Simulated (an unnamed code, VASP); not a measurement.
## One calculation of HfMo, two programs

```
Hf Mo
1.0
     1.63709   -2.42199    0.00000
     1.63709    2.42199    0.00000
     0.00000    0.00000    4.35623
Hf Mo
1 1
Direct
  0.00000 0.00000 0.00000
  0.50000 0.50000 0.50000
```

Alike in both runs: task single point; functional PBE; k mesh 10 × 10 × 6; occupations fermi-dirac, width 0.05 eV; no spin polarisation.

|  | VASP | unnamed code |
| --- | --- | --- |
| version | VASP 6.6.1 | unnamed code |
| potentials or method | VASP PAW PBE potentials, release 64 (Hf_pv, Mo_sv) | unnamed-code PAW |
| plane-wave cutoff (eV) | 520 | 420 |
| valence electrons in the cell | 24 | 40 |

```csv
,VASP,unnamed code,unnamed code less VASP
gap on the k mesh at the Fermi level (eV),none,none,-
pressure (GPa),10.8,11.2,+0.33
"traceless stress, the component that is largest in VASP (GPa)",-1.37,-1.58,-0.211
```

A gap of «none» marks a metal or a gap that the smearing closes. The functional is the same, so the differences come from potentials, cutoffs and numerics. VASP's potentials hold 24 valence electrons a cell and the unnamed code's 40, so a difference there can come from the potentials and not from the codes.

Spin-orbit coupling is off throughout.

How long it took:

- unnamed code: 2.7 s of wall time on 2 threads of an Arm Neoverse V1, started by `dft run input.yaml --threads 2 --pin off --max-ram 5120MiB --backend cpu --events-out ev --progress --plain --runs-dir out`.

Each run was timed once on a shared host, so it is rough. A run may also have computed things that aren't shown. The unnamed code was a development build.
